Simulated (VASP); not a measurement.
# CmSe2 (P-3m1) in VASP: further runs

CmSe2 is run at these levels: PBE+U; tasks: single point.

All numbers are computed with VASP 6.6.1; they aren't measurements. Logs are shortened: lines on timing, memory, paths and dates and some standing lists are left out, and cuts for length are marked.

### Step 1. The cell of the first run

The structure is trigonal, space group P-3m1 (No. 164). The conventional cell has a = 4.303 Å, b = 4.303 Å, c = 6.941 Å, α = 90.00°, β = 90.00°, γ = 120.00°. Within 4.0 Å of Cm (site symmetry -3m) lie 6 Se at 3.04 Å. Se (site symmetry 3m) has 3 Cm at 3.04 Å within 4.0 Å.

### Step 2. Single point, PBE+U, collinear spin

The input, INCAR:

```
ALGO     = Normal         # electronic algorithm
EDIFF    = 1E-6           # SCF threshold, eV
ENCUT    = 520            # plane-wave cutoff, eV
GGA      = PE             # functional
ISIF     = 2              # what is computed and relaxed
ISMEAR   = 0              # smearing method
ISPIN    = 2              # spin polarisation
LASPH    = T              # aspherical terms in the spheres
LCHARG   = F              # write CHGCAR
LDAU     = T              # DFT+U
LDAUJ    = 0 0          
LDAUL    = 3 -1           # shell
LDAUPRINT= 1            
LDAUTYPE = 2            
LDAUU    = 4 0            # U, eV
LMAXMIX  = 6              # l up to which the mixer works
LORBIT   = 11             # projections on sites
LREAL    = F              # projectors in reciprocal space
LWAVE    = F              # write WAVECAR
MAGMOM   = 6 0 0          # initial moments
NBANDS   = 26             # bands
NELM     = 150            # most SCF steps
PREC     = Accurate       # precision mode
SIGMA    = 0.05           # smearing width, eV
```

The input, KPOINTS:

```
k-points
0
Gamma
  6 6 4
```

The input, POSCAR:

```
CmSe2
1.0
    4.3028389497      0.0000000000      0.0000000000
   -2.1514194749      3.7263678389      0.0000000000
    0.0000000000      0.0000000000      6.9413722681
Cm Se
1 2
Direct
    0.0000000000      0.0000000000      0.0000000000
    0.3333333333      0.6666666667      0.2520000000
    0.6666666667      0.3333333333      0.7480000000
```

Potentials or basis: VASP PAW PBE potentials, release 64 (Cm, Se).

The run is started by

```bash
> cat potpaw_PBE.64/Cm/POTCAR potpaw_PBE.64/Se/POTCAR > POTCAR
> mpirun -np 1 vasp_std > vasp.out
```

OUTCAR:

```text
EDIFF = 1E-6
   ENCUT = 520
   GGA = PE
   ISIF = 2
   ISMEAR = 0
   ISPIN = 2
   LASPH = T
   LORBIT = 11
   LREAL = F
   NELM = 150
   PREC = Accurate

 ion  position               nearest neighbor table
   1  0.000  0.000  0.000-   2 3.04   3 3.04   3 3.04   2 3.04   3 3.04   2 3.04
   2  0.333  0.667  0.252-   1 3.04   1 3.04   1 3.04
   3  0.667  0.333  0.748-   1 3.04   1 3.04   1 3.04

  LATTYP: Found a hexagonal cell.
 ALAT       =     4.3028389497
 C/A-ratio  =     1.6132075472

  Lattice vectors:

 A1 = (   4.3028389497,   0.0000000000,   0.0000000000)
 A2 = (  -2.1514194749,   3.7263678389,   0.0000000000)
 A3 = (   0.0000000000,   0.0000000000,   6.9413722681)

Analysis of symmetry for initial positions (statically):
=====================================================================
 Subroutine PRICEL returns:
 Original cell was already a primitive cell.

 Routine SETGRP: Setting up the symmetry group for a
 hexagonal supercell.

 Subroutine GETGRP returns: Found 12 space group operations
 (whereof 12 operations were pure point group operations)
 out of a pool of 24 trial point group operations.

The static configuration has the point symmetry D_3d.

Analysis of symmetry for dynamics (positions and initial velocities):
=====================================================================
 Subroutine PRICEL returns:
 Original cell was already a primitive cell.

 Routine SETGRP: Setting up the symmetry group for a
 hexagonal supercell.

 Subroutine GETGRP returns: Found 12 space group operations
 (whereof 12 operations were pure point group operations)
 out of a pool of 24 trial point group operations.

The dynamic configuration has the point symmetry D_3d.

Analysis of structural, dynamic, and magnetic symmetry:
=====================================================================
 Subroutine PRICEL returns:
 Original cell was already a primitive cell.

 Routine SETGRP: Setting up the symmetry group for a
 hexagonal supercell.

 Subroutine GETGRP returns: Found 12 space group operations
 (whereof 12 operations were pure point group operations)
[... 182 lines left out ...]
  o =  0.9912  v =  0.6522  0.0000  0.0000 -0.7580  0.0000  0.0000 -0.0000  0.0000  0.0000  0.0000  0.0000  0.0000  0.0000  0.0000      0.0000  0.0000  0.0000  0.0000  0.0000  0.0000  0.0000  0.0000  0.0000  0.0000  0.0000  0.0000  0.0000  0.0000
  o =  0.9912  v =  0.0000 -0.5221 -0.2641 -0.0000 -0.7921 -0.1741 -0.0000  0.0000  0.0000  0.0000  0.0000  0.0000  0.0000  0.0000      0.0000  0.0000  0.0000  0.0000  0.0000  0.0000  0.0000  0.0000  0.0000  0.0000  0.0000  0.0000  0.0000  0.0000
  o =  0.9912  v = -0.0000 -0.1741  0.7921  0.0000 -0.2641  0.5221 -0.0000  0.0000  0.0000  0.0000  0.0000  0.0000  0.0000  0.0000      0.0000  0.0000  0.0000  0.0000  0.0000  0.0000  0.0000  0.0000  0.0000  0.0000  0.0000  0.0000  0.0000  0.0000

 number of electron      29.9999999 magnetization       6.0282837

 Free energy of the ion-electron system (eV)
  ---------------------------------------------------
  ext. energy  EPLUGINS =         0.00000000
  ---------------------------------------------------
  free energy    TOTEN  =       -27.51783606 eV

  energy without entropy =      -27.51388864  energy(sigma->0) =      -27.51586235

 E-fermi :   1.5938     XC(G=0):  -8.2246

 val. band max:        1.5914073925   @ k =   0.0000   0.0000   0.0000
 cond. band min:       1.6195154395   @ k =   0.3333   0.0000   0.0000
 fundamental gap:      0.0281080470
 Fermi energy:         1.5937776232

 spin component 1

 k-point     1 :       0.0000    0.0000    0.0000
  band No.  band energies     occupation
      1     -49.7852      1.00000
      2     -19.5388      1.00000
      3     -19.4286      1.00000
      4     -19.4286      1.00000
      5      -9.6421      1.00000
      6      -8.9898      1.00000
[... 685 lines left out ...]
     25       8.4306      0.00000
     26       9.5937      0.00000
 Fermi energy:         1.5937776232

 spin component 2

 k-point     1 :       0.0000    0.0000    0.0000
  band No.  band energies     occupation
      1     -45.9898      1.00000
      2     -16.8288      1.00000
      3     -16.6539      1.00000
      4     -16.6539      1.00000
      5     -10.0077      1.00000
      6      -9.3193      1.00000
[... 685 lines left out ...]
     25       9.0491      0.00000
     26       9.6178      0.00000

------------------------ aborting loop because EDIFF is reached ----------------------------------------

  FORCE on cell =-STRESS in cart. coord.  units (eV):
  Direction    XX          YY          ZZ          XY          YZ          ZX
  --------------------------------------------------------------------------------------
  -------------------------------------------------------------------------------------
  Total       -2.8464041     -2.8464041     -3.6168389      0.0000000      0.0000000     -0.0000000
  in kB      -40.9751911    -40.9751911    -52.0659264      0.0000000      0.0000000     -0.0000000
  external PRESSURE =     -44.6721029 kB  Pullay stress =       0.0000000 kB

 VOLUME and BASIS-vectors are now :
 -----------------------------------------------------------------------------
  energy-cutoff  :      520.00
  volume of cell :      111.30
      direct lattice vectors                 reciprocal lattice vectors
     4.302838950  0.000000000  0.000000000     0.232404701  0.134178917  0.000000000
    -2.151419475  3.726367839  0.000000000     0.000000000  0.268357833  0.000000000
     0.000000000  0.000000000  6.941372268     0.000000000  0.000000000  0.144063733

 POSITION                                       TOTAL-FORCE (eV/Angst)
 -----------------------------------------------------------------------------------
      0.00000      0.00000      0.00000        -0.000000      0.000000      0.000000
     -0.00000      2.48425      1.74923         0.000000      0.000000     -0.980482
      2.15142      1.24212      5.19215        -0.000000     -0.000000      0.980482
 -----------------------------------------------------------------------------------
    total drift:                                0.000000     -0.000000     -0.000000

  FREE ENERGIE OF THE ION-ELECTRON SYSTEM (eV)
  ---------------------------------------------------
  free  energy   TOTEN  =       -27.5178360596 eV

  energy  without entropy=      -27.5138886366  energy(sigma->0) =      -27.51586235

 total charge

# of ion       s       p       d       f       tot
--------------------------------------------------
    1        2.159   6.226   0.594   6.981  15.961
    2        1.468   2.291   0.011   0.000   3.770
    3        1.468   2.291   0.011   0.000   3.770
--------------------------------------------------
tot          5.095  10.808   0.616   6.981  23.500

 magnetization (x)

# of ion       s       p       d       f       tot
--------------------------------------------------
    1        0.031  -0.131   0.124   6.830   6.853
    2       -0.008  -0.335   0.002   0.000  -0.342
    3       -0.008  -0.335   0.002   0.000  -0.342
--------------------------------------------------
tot          0.014  -0.801   0.127   6.830   6.170
```

OSZICAR:

```text
N       E                     dE             d eps       ncg     rms          rms(c)
DAV:   1     0.230681577696E+03    0.23068E+03   -0.12556E+04  2496   0.117E+03
DAV:   2     0.144243594267E+02   -0.21626E+03   -0.20353E+03  3034   0.278E+02
DAV:   3    -0.263906628858E+02   -0.40815E+02   -0.40048E+02  3146   0.114E+02
[... 48 lines left out ...]
DAV:  52    -0.275177626871E+02   -0.41628E-04   -0.60996E-04  3764   0.135E-01    0.228E-01
DAV:  53    -0.275178111422E+02   -0.48455E-04   -0.12801E-04  3850   0.128E-01    0.267E-01
DAV:  54    -0.275178241487E+02   -0.13007E-04   -0.60211E-05  3538   0.573E-02    0.136E-01
DAV:  55    -0.275178308106E+02   -0.66619E-05   -0.10200E-05  3512   0.257E-02    0.798E-02
DAV:  56    -0.275178353359E+02   -0.45252E-05   -0.28162E-06  2418   0.232E-02    0.647E-02
DAV:  57    -0.275178360596E+02   -0.72374E-06   -0.26276E-06  2504   0.186E-02
   1 F= -.27517836E+02 E0= -.27515862E+02  d E =-.394742E-02  mag=     6.0285
```

stdout:

```text
POSCAR found type information on POSCAR CmSe
 POSCAR found :  2 types and       3 ions
 scaLAPACK will be used
 LDA part: xc-table for (Slater+PW92), standard interpolation
 POSCAR, INCAR and KPOINTS ok, starting setup
 FFT: planning ... GRIDC
 FFT: planning ... GRID_SOFT
 FFT: planning ... GRID
 WAVECAR not read
 entering main loop
```

Wall time 3.7 min (1 thread of Intel Xeon 6975P-C (Granite Rapids), shared host); peak memory 0.35 GiB.

Results:

```yaml
Free_energy: -27.5178 eV
Pressure: -4.5 GPa
Largest_force: 0.980 eV/Å
Band_gap_on_the_k_mesh: zero (filled and empty bands overlap)
Net_moment: 6.03 μB per cell
Site_moments: Cm +6.85; Se -0.34 μB
Valence_electrons_inside_the_program's_atomic_spheres: Cm 15.96; Se 3.77
```

Forces on the atoms (eV/Å):
```
Cm   0.000  0.000  0.000
Se   0.000  0.000 -0.980
Se   0.000  0.000  0.980
```

Levels at points of the mesh, in eV from the Fermi level:
Spin up:
| k point | band 15 | band 16 | band 17 | band 18 | band 19 | band 20 | band 21 | band 22 |
| --- | --- | --- | --- | --- | --- | --- | --- | --- |
| (0.00, 0.00, 0.00) | -0.97 | -0.97 | 0.74 | 0.74 | 0.82 | 3.20 | 3.26 | 3.26 |
| (0.50, 0.00, 0.00) | -0.98 | -0.97 | -0.82 | -0.43 | -0.01 | 2.31 | 4.72 | 4.90 |
| (0.00, 0.00, 0.50) | -0.92 | -0.92 | -0.31 | 0.63 | 0.63 | 3.21 | 3.23 | 3.23 |
| (0.50, 0.00, 0.50) | -1.40 | -0.95 | -0.87 | 0.18 | 0.20 | 2.33 | 4.70 | 4.90 |
Spin down:
| k point | band 9 | band 10 | band 11 | band 12 | band 13 | band 14 | band 15 | band 16 |
| --- | --- | --- | --- | --- | --- | --- | --- | --- |
| (0.00, 0.00, 0.00) | -1.05 | -0.03 | -0.03 | 0.00 | 3.56 | 3.69 | 3.78 | 3.78 |
| (0.50, 0.00, 0.00) | -1.12 | -0.94 | -0.89 | -0.53 | 3.01 | 3.55 | 3.62 | 3.73 |
| (0.00, 0.00, 0.50) | -0.99 | -0.99 | -0.12 | -0.12 | 3.56 | 3.78 | 3.78 | 3.96 |
| (0.50, 0.00, 0.50) | -1.09 | -1.04 | -0.35 | -0.33 | 3.09 | 3.53 | 3.63 | 3.71 |

Eigenvalues of the final occupation matrices:
```
    site  spin  trace                         eigenvalues
site 1 f     1   6.92  0.98 0.99 0.99 0.99 0.99 0.99 0.99
site 1 f     2   0.08  0.00 0.01 0.01 0.01 0.02 0.02 0.02
```

Caveat: the magnetic or orbital state may not be the lowest; the cell stands under tension; spin-orbit coupling is left out, which moves the levels of the heavy elements; this functional lacks dispersion, which binds layers or chains, so the pressure and a relaxed spacing across them are unreliable.

### Step 3. Single point, PBE+U, collinear spin (34.01 Å³/atom)

This run uses another cell than the first one, of 34.01 Å³/atom.

The input, INCAR:

```
SYSTEM = CmSe2
ALGO = Normal ; EDIFF = 1E-6
ENCUT = 520 ; GGA = PE
ISIF = 2 ; ISMEAR = 0
ISPIN = 2 ; LASPH = .True.
LCHARG = .False. ; LDAU = .True.
LDAUJ = 0 0 ; LDAUL = 3 -1
LDAUPRINT = 1 ; LDAUTYPE = 2
LDAUU = 4 0 ; LMAXMIX = 6
LORBIT = 11 ; LREAL = .False.
LWAVE = .False. ; MAGMOM = 7.42 -0.42 -0.42
NBANDS = 26 ; NELM = 150
PREC = Accurate ; SIGMA = 0.05
```

The input, KPOINTS:

```
k-points
0
Gamma
  8 8 4
  0 0 0
```

The input, POSCAR:

```
CmSe2
1.0
    4.3096492397      0.0000000000      0.0000000000
   -2.1548246199      3.7322657230      0.0000000000
    0.0000000000      0.0000000000      6.3425027005
Cm Se
1 2
Direct
    0.0000000000      0.0000000000      0.0000000000
    0.3333333333      0.6666666667      0.2356244279
    0.6666666667      0.3333333333      0.7643755721
```

Potentials or basis: VASP PAW PBE potentials, release 64 (Cm, Se).

The run is started by

```bash
> cat potpaw_PBE.64/Cm/POTCAR potpaw_PBE.64/Se/POTCAR > POTCAR
> mpirun -np 1 vasp_std > vasp.out
```

It took 2.7 min on 1 thread of Intel Xeon 6975P-C (Granite Rapids), shared host; peak memory 0.37 GiB.

Results (log left out):

- Free energy: -27.7736 eV
- Pressure: -0.2 GPa
- Largest force: 0.013 eV/Å
- Net moment: 6.06 μB per cell
- Site moments: Cm +6.82; Se -0.32 μB
- Valence electrons inside the program's atomic spheres: Cm 16.10; Se 3.83

Forces on the atoms (eV/Å):
```
Cm   0.000  0.000  0.000
Se   0.000  0.000  0.013
Se   0.000  0.000 -0.013
```

Levels at points of the mesh, in eV from the Fermi level:
Spin up:
```csv
k point,band 15,band 16,band 17,band 18,band 19,band 20,band 21,band 22
"(0.00, 0.00, 0.00)",-1.72,-1.72,0.70,0.70,1.07,3.24,3.24,3.28
"(0.50, 0.00, 0.00)",-1.22,-1.02,-0.98,-0.38,-0.26,2.56,4.36,4.82
"(0.00, 0.00, 0.50)",-1.67,-1.67,-0.22,0.57,0.57,3.17,3.17,3.40
"(0.50, 0.00, 0.50)",-1.57,-1.38,-0.79,-0.03,0.41,2.72,4.45,4.79
```
Spin down:
```
           k point  band 8  band 9  band 10  band 11  band 12  band 13  band 14  band 15  band 16  band 17
(0.00, 0.00, 0.00)   -1.71   -1.71    -0.14    -0.14     0.02     3.78     3.85     3.99     3.99     4.20
(0.50, 0.00, 0.00)   -1.24   -1.20    -1.18    -1.04    -0.76     3.21     3.72     3.79     3.89     4.00
(0.00, 0.00, 0.50)   -1.66   -1.66    -1.17    -0.25    -0.25     3.78     4.00     4.00     4.13     4.13
(0.50, 0.00, 0.50)   -1.75   -1.43    -0.98    -0.54    -0.27     3.46     3.71     3.80     3.80     4.01
```

Eigenvalues of the final occupation matrices:
```csv
site,spin,trace,eigenvalues
site 1 f,1,6.91,0.97 0.99 0.99 0.99 0.99 0.99 0.99
site 1 f,2,0.11,0.00 0.01 0.01 0.01 0.02 0.02 0.04
```

Caveat: the magnetic or orbital state may not be the lowest; spin-orbit coupling is left out, which moves the levels of the heavy elements; this functional lacks dispersion, which binds layers or chains, so the pressure and a relaxed spacing across them are unreliable.

The gap in the log of VASP goes by the Fermi energy; the results here count the filled bands.